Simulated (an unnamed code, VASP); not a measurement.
## One calculation of TaSi2, two programs

The input INCAR:

```
SYSTEM = TaSi2
  PREC = Accurate
  ENCUT = 520
  EDIFF = 1E-7
  ISMEAR = 0
  SIGMA = 0.15
  LREAL = .FALSE.
  LASPH = .TRUE.
  NELM = 60
  ALGO = Fast
  ISIF = 2
  LWAVE = .FALSE.
  LCHARG = .FALSE.
  GGA = PE
  NBANDS = 38
```

The input KPOINTS:

```
regular mesh
0
G
  9 9 6
  0 0 0
```

POSCAR

```
TaSi2
1.0
    4.8051009126      0.0000000000      0.0000000000
   -2.4025504563      4.1613394580      0.0000000000
    0.0000000000      0.0000000000      6.5988658829
Ta Si
3 6
Direct
    0.5030038405      0.0060076810      0.5000000000
    0.5030038405      0.5060076810      0.8333333333
    0.0030038405      0.5060076810      0.1666666667
    0.1589199925      0.3178399850      0.5000000000
    0.8410800075      0.1589199925      0.8333333333
    0.6821600150      0.8410800075      0.1666666667
    0.8410800075      0.6821600150      0.5000000000
    0.1589199925      0.8410800075      0.8333333333
    0.3178399850      0.1589199925      0.1666666667
```

Input for the unnamed code:

```yaml
crystal:
  lattice:
    - [4.8051009126, 0.0, 0.0]
    - [-2.4025504563, 4.161339458, 0.0]
    - [0.0, 0.0, 6.5988658829]
  atoms:
    - { symbol: Ta, position: [0.5030038405, 0.006007681, 0.5] }
    - { symbol: Ta, position: [0.5030038405, 0.506007681, 0.8333333333] }
    - { symbol: Ta, position: [0.0030038405, 0.506007681, 0.1666666667] }
    - { symbol: Si, position: [0.1589199925, 0.317839985, 0.5] }
    - { symbol: Si, position: [0.8410800075, 0.1589199925, 0.8333333333] }
    - { symbol: Si, position: [0.682160015, 0.8410800075, 0.1666666667] }
    - { symbol: Si, position: [0.8410800075, 0.682160015, 0.5] }
    - { symbol: Si, position: [0.1589199925, 0.8410800075, 0.8333333333] }
    - { symbol: Si, position: [0.317839985, 0.1589199925, 0.1666666667] }
basis:
  ecutwfc: 420
kpoints:
  mp_grid: { grid: [9, 9, 6] }
hamiltonian:
  xc: pbe
scf:
  occupations: { method: gaussian, width: 0.15 }
output:
  forces: true
  stress: true
  eigenvalues: true
```

Change from the starting cell: all Ta atoms moved +0.025 Å, as atom 1 along Cartesian [0 1 0].

Alike in both runs: task single point; functional PBE; k mesh 9 × 9 × 6; occupations gaussian, width 0.15 eV; no spin polarisation.

|  | VASP | unnamed code |
| --- | --- | --- |
| version | VASP 6.6.1 | unnamed code |
| potentials or method | VASP PAW PBE potentials, release 64 (Ta_pv, Si) | scalar-relativistic, plane waves, PAW |
| plane-wave cutoff (eV) | 520 | 420 |
| valence electrons in the cell | 57 | 63 |

The unnamed code gave:

| Quantity | Value |
| --- | --- |
| gap on the k mesh at the Fermi level (eV) | none |
| pressure (GPa) | 0.1 |
| rms of the force components (eV/Å) | 0.121 |

**Question.** Which values does VASP return?

**Answer.** gap on the k mesh at the Fermi level (eV): none; pressure (GPa): 0.2; rms of the force components (eV/Å): 0.121.

Atom by atom the forces differ by 0.002 eV/Å (rms over components). A gap of «none» marks a metal or a gap that the smearing closes. VASP's potentials hold 57 valence electrons a cell and the unnamed code's 63, so a difference there can come from the potentials and not from the codes.

Spin-orbit coupling is off throughout.
